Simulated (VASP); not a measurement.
# GaSn4S3 (P4/mmm) in VASP: single point with PBE

Aim: the single point of GaSn4S3 with PBE.

Everything below comes from runs of VASP 6.6.1. Logs are shortened: lines on timing, memory, paths and dates and some standing lists are left out, and cuts for length are marked.

## Step 1: The cell of the first run

The structure is tetragonal, space group P4/mmm (No. 123). The conventional cell has a = 3.467 Å, b = 3.467 Å, c = 15.204 Å, α = 90.00°, β = 90.00°, γ = 90.00°. Ga (site symmetry 4/mmm) has 8 Sn at 3.32 Å and 4 Ga at 3.47 Å and 2 S at 3.88 Å within 4.4 Å. Sn (site symmetry 4mm) has 4 S at 2.95 Å and 4 Ga at 3.32 Å and 5 Sn at 3.47 to 3.56 Å within 3.9 Å. Sn (site symmetry 4mm) has 8 S at 3.04 to 3.12 Å and 6 Sn at 3.47 to 3.59 Å within 4.0 Å. S (site symmetry 4mm) has 8 Sn at 2.95 to 3.12 Å and 5 S at 3.47 to 3.73 Å and 1 Ga at 3.88 Å within 3.9 Å. S (site symmetry 4/mmm) has 8 Sn at 3.04 Å and 6 S at 3.47 to 3.73 Å within 4.0 Å.

The cell was generated, and may not be a known phase.

## Step 2: Single point, PBE

Input file INCAR:

```
ALGO = Normal ; EDIFF = 1E-6
ENCUT = 500 ; GGA = PE
GGA_COMPAT = F ; ISIF = 2
ISMEAR = 0 ; LASPH = T
LCHARG = F ; LREAL = F
LWAVE = F ; NBANDS = 54
NELM = 120 ; PREC = Accurate
SIGMA = 0.2
```

Input file KPOINTS:

```
k-points
0
Gamma
  5 5 1
```

Input file POSCAR:

```
GaSn4S3
1.0
    3.4670019379      0.0000000000      0.0000000000
    0.0000000000      3.4670019379      0.0000000000
    0.0000000000      0.0000000000     15.2040453795
Ga Sn S
1 4 3
Direct
    0.5000000000      0.5000000000      0.0000000000
    0.0000000000      0.0000000000      0.8524853497
    0.0000000000      0.0000000000      0.1475146503
    0.0000000000      0.0000000000      0.3819258010
    0.0000000000      0.0000000000      0.6180741990
    0.5000000000      0.5000000000      0.2548896205
    0.5000000000      0.5000000000      0.5000000000
    0.5000000000      0.5000000000      0.7451103795
```

Potentials or basis: VASP PAW PBE potentials, release 64 (Ga_d, Sn_d, S).

On the command line:

```bash
$ cat potpaw_PBE.64/Ga_d/POTCAR potpaw_PBE.64/Sn_d/POTCAR potpaw_PBE.64/S/POTCAR > POTCAR
$ mpirun -np 1 vasp_std > vasp.out
```

OUTCAR:

```text
EDIFF = 1E-6
   ENCUT = 500
   GGA = PE
   ISIF = 2
   ISMEAR = 0
   LASPH = T
   LREAL = F
   NELM = 120
   PREC = Accurate

 ion  position               nearest neighbor table
   1  0.500  0.500  0.000-   2 3.32   3 3.32   2 3.32   3 3.32   2 3.32   3 3.32   2 3.32   3 3.32

   2  0.000  0.000  0.852-   8 2.95   8 2.95   8 2.95   8 2.95   1 3.32   1 3.32   1 3.32   1 3.32
                             5 3.56
   3  0.000  0.000  0.148-   6 2.95   6 2.95   6 2.95   6 2.95   1 3.32   1 3.32   1 3.32   1 3.32
                             4 3.56
   4  0.000  0.000  0.382-   7 3.04   7 3.04   7 3.04   7 3.04   6 3.12   6 3.12   6 3.12   6 3.12
                             3 3.56   5 3.59
   5  0.000  0.000  0.618-   7 3.04   7 3.04   7 3.04   7 3.04   8 3.12   8 3.12   8 3.12   8 3.12
                             2 3.56   4 3.59
   6  0.500  0.500  0.255-   3 2.95   3 2.95   3 2.95   3 2.95   4 3.12   4 3.12   4 3.12   4 3.12

   7  0.500  0.500  0.500-   4 3.04   5 3.04   4 3.04   5 3.04   4 3.04   5 3.04   4 3.04   5 3.04

   8  0.500  0.500  0.745-   2 2.95   2 2.95   2 2.95   2 2.95   5 3.12   5 3.12   5 3.12   5 3.12

  LATTYP: Found a simple tetragonal cell.
 ALAT       =     3.4670019379
 C/A-ratio  =     4.3853582005

  Lattice vectors:

 A1 = (   3.4670019379,   0.0000000000,   0.0000000000)
 A2 = (   0.0000000000,   3.4670019379,   0.0000000000)
 A3 = (   0.0000000000,   0.0000000000,  15.2040453795)

Analysis of symmetry for initial positions (statically):
=====================================================================
 Subroutine PRICEL returns:
 Original cell was already a primitive cell.

 Routine SETGRP: Setting up the symmetry group for a
 simple tetragonal supercell.

 Subroutine GETGRP returns: Found 16 space group operations
 (whereof 16 operations were pure point group operations)
 out of a pool of 16 trial point group operations.

The static configuration has the point symmetry D_4h.

Analysis of symmetry for dynamics (positions and initial velocities):
=====================================================================
 Subroutine PRICEL returns:
 Original cell was already a primitive cell.

 Routine SETGRP: Setting up the symmetry group for a
 simple tetragonal supercell.

 Subroutine GETGRP returns: Found 16 space group operations
 (whereof 16 operations were pure point group operations)
 out of a pool of 16 trial point group operations.

The dynamic configuration has the point symmetry D_4h.

 Subroutine INISYM returns: Found 16 space group operations
 (whereof 16 operations are pure point group operations),
 and found     1 'primitive' translations

----------------------------------------------------------------------------------------

                                     Primitive cell

  volume of cell :     182.7542

  direct lattice vectors                    reciprocal lattice vectors
     3.467001938  0.000000000  0.000000000     0.288433643  0.000000000  0.000000000
     0.000000000  3.467001938  0.000000000     0.000000000  0.288433643  0.000000000
     0.000000000  0.000000000 15.204045380     0.000000000  0.000000000  0.065771969

  length of vectors
     3.467001938  3.467001938 15.204045380     0.288433643  0.288433643  0.065771969

  position of ions in fractional coordinates (direct lattice)
     0.500000000  0.500000000  0.000000000
     0.000000000  0.000000000  0.852485350
     0.000000000  0.000000000  0.147514650
     0.000000000  0.000000000  0.381925801
     0.000000000  0.000000000  0.618074199
     0.500000000  0.500000000  0.254889621
     0.500000000  0.500000000  0.500000000
     0.500000000  0.500000000  0.745110379

  ion indices of the primitive-cell ions
   primitive index   ion index
                 1           1
                 2           2
                 3           3
                 4           4
                 5           5
                 6           6
                 7           7
                 8           8

----------------------------------------------------------------------------------------

 KPOINTS: k-points

Automatic generation of k-mesh.
 Grid dimensions read from file:
 generate k-points for:    5    5    1

 Generating k-lattice:

  Cartesian coordinates                     Fractional coordinates (reciprocal lattice)
     0.057686729  0.000000000  0.000000000     0.200000000  0.000000000  0.000000000
     0.000000000  0.057686729  0.000000000     0.000000000  0.200000000  0.000000000
     0.000000000  0.000000000  0.065771969     0.000000000  0.000000000  1.000000000

  Length of vectors
     0.057686729  0.057686729  0.065771969

  Shift w.r.t. Gamma in fractional coordinates (k-lattice)
     0.000000000  0.000000000  0.000000000

 Subroutine IBZKPT returns following result:
 ===========================================

 Found      6 irreducible k-points:

 Following reciprocal coordinates:
            Coordinates               Weight
  0.000000  0.000000  0.000000      1.000000
  0.200000  0.000000  0.000000      4.000000
  0.400000  0.000000  0.000000      4.000000
  0.200000  0.200000  0.000000      4.000000
  0.400000  0.200000  0.000000      8.000000
  0.400000  0.400000  0.000000      4.000000
   k-points           NKPTS =      6   k-points in BZ     NKDIM =      6   number of bands    NBANDS=     54
   number of dos      NEDOS =    301   number of ions     NIONS =      8
   total plane-waves  NPLWV =  87808
   dimension x,y,z NGX =    28 NGY =   28 NGZ =  112
   dimension x,y,z NGXF=    56 NGYF=   56 NGZF=  224
   ions per type =               1   4   3
   NGX,Y,Z   is equivalent  to a cutoff of  13.43, 13.43, 12.25 a.u.
   NGXF,Y,Z  is equivalent  to a cutoff of  26.85, 26.85, 24.49 a.u.
 SYSTEM =  unknown system
   PREC   = accura    normal or accurate (medium, high low for compatibility)
   ISTART =      0    job   : 0-new  1-cont  2-samecut
   ICHARG =      2    charge: 1-file 2-atom 10-const
   ISPIN  =      1    spin polarized calculation?
   LNONCOLLINEAR =      F non collinear calculations
   LSORBIT =      F    spin-orbit coupling
   LASPH  =      T    aspherical Exc in radial PAW
   ENCUT  =  500.0 eV  36.75 Ry    6.06 a.u.   6.32  6.32 27.72*2*pi/ulx,y,z
   NELM   =    120;   NELMIN=  2; NELMDL= -5     # of ELM steps
   EDIFF  = 0.1E-05   stopping-criterion for ELM
   LREAL  =      F    real-space projection
   EDIFFG = 0.1E-04   stopping-criterion for IOM
   NSW    =      0    number of steps for IOM
   IBRION =     -1    ionic relax: 0-MD 1-quasi-New 2-CG
   NFREE  =      0    steps in history (QN), initial steepest desc. (CG)
   ISIF   =      2    stress and relaxation
   ISYM   =      2    0-nonsym 1-usesym 2-fastsym
   POTIM  = 0.5000    time-step for ionic-motion
   TEBEG  =    0.0;   TEEND  =   0.0 temperature during run
   PSTRESS=    0.0 pullay stress
   NELECT =      87.0000    total number of electrons
   NUPDOWN=      -1.0000    fix difference up-down
   EMIN   =  10.00;   EMAX   =-10.00  energy-range for DOS
   EFERMI =   0.00;   METHOD = LEGACY
   ISMEAR =     0;   SIGMA  =   0.20  broadening in eV -4-tet -1-fermi 0-gaus
   EFERMI_NEDOS =   21; number of points for ismear=-14 and -15
   IALGO  =     38    algorithm
   IMIX   =      4    mixing-type and parameters
     AMIX     =   0.40;   BMIX     =  1.00
     AMIX_MAG =   1.60;   BMIX_MAG =  1.00
  volume/ion in A,a.u.               =      22.84       154.16
  Fermi-wavevector in a.u.,A,eV,Ry     =   1.278278  2.415596 22.231863  1.633996
  Thomas-Fermi vector in A             =   2.410830
   LORBIT       =      0    0 simple, 1 ext, 2 COOP (PROOUT), +10 PAW based schemes
   GGA     = PE    functional components
   LHFCALC =     F    Hartree Fock is set to
   AEXX    =    0.0000 exact exchange contribution
   IVDW    =     0    specifies the selected vdW correction
   LEPSILON=     F    determine dielectric tensor
   LRPA    =     F    only Hartree local field effects (RPA)
 non-spin polarized calculation
 Gauss-broadening in eV      SIGMA  =   0.20
  energy-cutoff  :      500.00
  volume of cell :      182.75
 maximum number of plane-waves:      4669
 NGX is ok and might be reduce to    28

 number of electron      86.9999979 magnetization

 Free energy of the ion-electron system (eV)
  ---------------------------------------------------
  ext. energy  EPLUGINS =         0.00000000
  ---------------------------------------------------
  free energy    TOTEN  =       -31.28777782 eV

  energy without entropy =      -31.23911665  energy(sigma->0) =      -31.26344724

 E-fermi :   7.1856     XC(G=0): -10.3849

 val. band max:        7.0609475951   @ k =   0.4000   0.4000   0.0000
 cond. band min:       7.4651670351   @ k =   0.4000   0.4000   0.0000
 fundamental gap:      0.4042194400
 Fermi energy:         7.1855980244

 k-point     1 :       0.0000    0.0000    0.0000
  band No.  band energies     occupation
      1     -14.7179      2.00000
      2     -14.7159      2.00000
      3     -14.6886      2.00000
      4     -14.6515      2.00000
      5     -14.6119      2.00000
      6     -14.6119      2.00000
[... 46 lines left out ...]
     53      12.3025      0.00000
     54      12.3025      0.00000

 k-point     2 :       0.2000    0.0000    0.0000
  band No.  band energies     occupation
      1     -14.7006      2.00000
      2     -14.6934      2.00000
      3     -14.6678      2.00000
      4     -14.6355      2.00000
      5     -14.6291      2.00000
      6     -14.6133      2.00000
[... 46 lines left out ...]
     53      11.9373      0.00000
     54      12.2111      0.00000

 k-point     3 :       0.4000    0.0000    0.0000
  band No.  band energies     occupation
      1     -14.6936      2.00000
      2     -14.6762      2.00000
      3     -14.6567      2.00000
      4     -14.6356      2.00000
      5     -14.6158      2.00000
      6     -14.6138      2.00000
[... 46 lines left out ...]
     53      11.7836      0.00000
     54      12.3389      0.00000

 k-point     4 :       0.2000    0.2000    0.0000
  band No.  band energies     occupation
      1     -14.6675      2.00000
      2     -14.6625      2.00000
      3     -14.6608      2.00000
      4     -14.6295      2.00000
      5     -14.6287      2.00000
      6     -14.6243      2.00000
[... 46 lines left out ...]
     53      11.2073      0.00000
     54      11.8727      0.00000

 k-point     5 :       0.4000    0.2000    0.0000
  band No.  band energies     occupation
      1     -14.6637      2.00000
      2     -14.6527      2.00000
      3     -14.6394      2.00000
      4     -14.6331      2.00000
      5     -14.6326      2.00000
      6     -14.6291      2.00000
[... 46 lines left out ...]
     53      10.6957      0.00000
     54      11.4477      0.00000

 k-point     6 :       0.4000    0.4000    0.0000
  band No.  band energies     occupation
      1     -14.6601      2.00000
      2     -14.6539      2.00000
      3     -14.6461      2.00000
      4     -14.6447      2.00000
      5     -14.6352      2.00000
      6     -14.6292      2.00000
[... 46 lines left out ...]
     53       9.9069      0.00000
     54      10.3552      0.00000

------------------------ aborting loop because EDIFF is reached ----------------------------------------

  FORCE on cell =-STRESS in cart. coord.  units (eV):
  Direction    XX          YY          ZZ          XY          YZ          ZX
  --------------------------------------------------------------------------------------
  -------------------------------------------------------------------------------------
  Total        0.1471347      0.1471347      0.1954965      0.0000000      0.0000000     -0.0000000
  in kB        1.2899067      1.2899067      1.7138869      0.0000000      0.0000000     -0.0000000
  external PRESSURE =       1.4312335 kB  Pullay stress =       0.0000000 kB

 VOLUME and BASIS-vectors are now :
 -----------------------------------------------------------------------------
  energy-cutoff  :      500.00
  volume of cell :      182.75
      direct lattice vectors                 reciprocal lattice vectors
     3.467001938  0.000000000  0.000000000     0.288433643  0.000000000  0.000000000
     0.000000000  3.467001938  0.000000000     0.000000000  0.288433643  0.000000000
     0.000000000  0.000000000 15.204045380     0.000000000  0.000000000  0.065771969

 POSITION                                       TOTAL-FORCE (eV/Angst)
 -----------------------------------------------------------------------------------
      1.73350      1.73350      0.00000        -0.000000      0.000000     -0.000000
      0.00000      0.00000     12.96123        -0.000000      0.000000      0.011673
      0.00000      0.00000      2.24282         0.000000      0.000000     -0.011673
      0.00000      0.00000      5.80682         0.000000      0.000000      0.001668
      0.00000      0.00000      9.39723        -0.000000      0.000000     -0.001668
      1.73350      1.73350      3.87535        -0.000000     -0.000000      0.011800
      1.73350      1.73350      7.60202        -0.000000      0.000000     -0.000000
      1.73350      1.73350     11.32869         0.000000      0.000000     -0.011800
 -----------------------------------------------------------------------------------
    total drift:                                0.000000      0.000000      0.000000

  FREE ENERGIE OF THE ION-ELECTRON SYSTEM (eV)
  ---------------------------------------------------
  free  energy   TOTEN  =       -31.2877778248 eV

  energy  without entropy=      -31.2391166499  energy(sigma->0) =      -31.26344724
```

Run time: 2 min. Hardware: 1 thread of AMD EPYC (Zen 3), shared host; peak memory 0.26 GiB.

Results:

```yaml
Free_energy: -31.2878 eV
Pressure: 0.1 GPa
Largest_force: 0.012 eV/Å
Band_gap_on_the_k_mesh: zero (an odd number of electrons rules out a gap without spin polarisation)
```

Forces on the atoms (eV/Å):
```
Ga   0.000  0.000  0.000
Sn   0.000  0.000  0.012
Sn   0.000  0.000 -0.012
Sn   0.000  0.000  0.002
Sn   0.000  0.000 -0.002
S    0.000  0.000  0.012
S    0.000  0.000  0.000
S    0.000  0.000 -0.012
```

Caveat: the k points lie up to 0.41 Å⁻¹ apart, too coarse for converged energies and pressures of a metal; spin-orbit coupling is left out, which moves the levels of the heavy elements.

The gap in the log of VASP goes by the Fermi energy; the results here count the filled bands.